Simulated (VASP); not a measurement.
Here is a VASP 6.6.1 calculation.

Contents of INCAR:

```
PREC = Accurate
ENCUT = 520
EDIFF = 1E-7
ISMEAR = 0
SIGMA = 0.1
LREAL = False
LASPH = True
NELM = 100
ALGO = Normal
ISIF = 2
LWAVE = False
LCHARG = False
LDIPOL = True
IDIPOL = 3
DIPOL = 0.5 0.5 0.318
GGA = PE
IVDW = 12
NBANDS = 90
```

KPOINTS

```
regular mesh
0
Gamma
  5 6 1
```

POSCAR

```
Zn12CO
1.0
    5.2355063994      0.0000000000      0.0000000000
    0.0000000000      4.8035765005      0.0000000000
    0.0000000000      0.0000000000     24.1411144134
Zn O C
12 1 1
Direct
    0.0000000000      0.7500000000      0.1656924337
    0.5000000000      0.7500000000      0.1656924337
    0.2500000000      0.2500000000      0.1969950590
    0.7500000000      0.2500000000      0.1969950590
    0.2500000000      0.7500000000      0.2596003094
    0.7500000000      0.7500000000      0.2596003094
    0.0000000000      0.2500000000      0.2927454107
    0.5000000000      0.2500000000      0.2927454107
    0.0000000000      0.7500000000      0.3817525344
    0.5000000000      0.7500000000      0.3817525344
    0.2500000000      0.2500000000      0.3890091506
    0.7500000000      0.2500000000      0.3890091506
    0.5000000000      0.4500000000      0.5132784759
    0.5000000000      0.4500000000      0.5609150506
```

Potentials or basis: VASP PAW PBE potentials, release 64 (Zn, O, C).

The run is started by

```sh
$ cat potpaw_PBE.64/Zn/POTCAR potpaw_PBE.64/O/POTCAR potpaw_PBE.64/C/POTCAR > POTCAR
$ mpirun -np 1 vasp_std > vasp.out
```

Q: Estimate the dispersion energy per atom.

A: -0.247 eV.

Q: What does it give for the band gap on the k mesh?

A: Zero (bands 77 and 78 overlap by 0.79 eV).

Q: What does it give for the largest force?

A: 0.982 eV/Å.

Forces on the atoms (eV/Å):
```
Zn   0.000  0.013 -0.072
Zn   0.000  0.003 -0.072
Zn   0.005 -0.005 -0.608
Zn  -0.005 -0.005 -0.608
Zn  -0.003  0.003  0.982
Zn   0.003  0.003  0.982
Zn   0.000 -0.011 -0.145
Zn   0.000 -0.003 -0.117
Zn   0.000 -0.002 -0.143
Zn   0.000  0.027 -0.182
Zn  -0.033 -0.020 -0.069
Zn   0.033 -0.020 -0.069
O    0.000  0.022  0.773
C    0.000 -0.003 -0.654
```

Run time: the PBE+D3(BJ) single point behind this (14 atoms in its input) took 22 min of wall time on one MPI rank of Intel Xeon (Emerald Rapids). The host was shared, so the time is rough.
